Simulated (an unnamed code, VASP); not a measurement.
One calculation of In5O, two programs

```xyz
6
Lattice="4.8469 0.0000 0.0000 -2.4235 4.1976 0.0000 0.0000 0.0000 6.4527" Properties=species:S:1:pos:R:3 pbc="T T T"
In    0.0000    0.0000    4.9212
In    0.0000    0.0000    1.5316
In    2.4235    0.0000    3.2264
In   -1.2117    2.0988    3.2264
In    1.2117    2.0988    3.2264
O     0.0000    0.0000    3.2264
```

Alike in both runs: task single point; functional PBE; k mesh 6 × 6 × 4; occupations gaussian, width 0.1 eV; no spin polarisation.

|  | VASP | unnamed code |
| --- | --- | --- |
| version | VASP 6.6.1 | unnamed code |
| potentials or method | VASP PAW PBE potentials, release 64 (In_d, O) | scalar-relativistic, plane waves, PAW |
| plane-wave cutoff (eV) | 520 | 420 |
| valence electrons in the cell | 71 | 71 |

The unnamed code gave:

* gap on the k mesh at the Fermi level (eV): none
* rms of the force components (eV/Å): 5.768

Problem. What did VASP give for the same quantities?

Solution. gap on the k mesh at the Fermi level (eV): none; rms of the force components (eV/Å): 5.619.

Atom by atom the forces differ by 0.149 eV/Å (rms over components). A gap of «none» marks a metal or a gap that the smearing closes.

How long it took:

- unnamed code: 12 s of wall time on 1 thread of an Intel Xeon at 2.5 GHz (Skylake/Cascade Lake), started by `dft run input.yaml --threads 1 --pin off --max-ram 2560MiB --backend cpu --events-out ev --progress --plain --runs-dir out`.

Each run was timed once on a shared host, so it is rough. A time includes anything else that the run computed. The unnamed code was a development build.
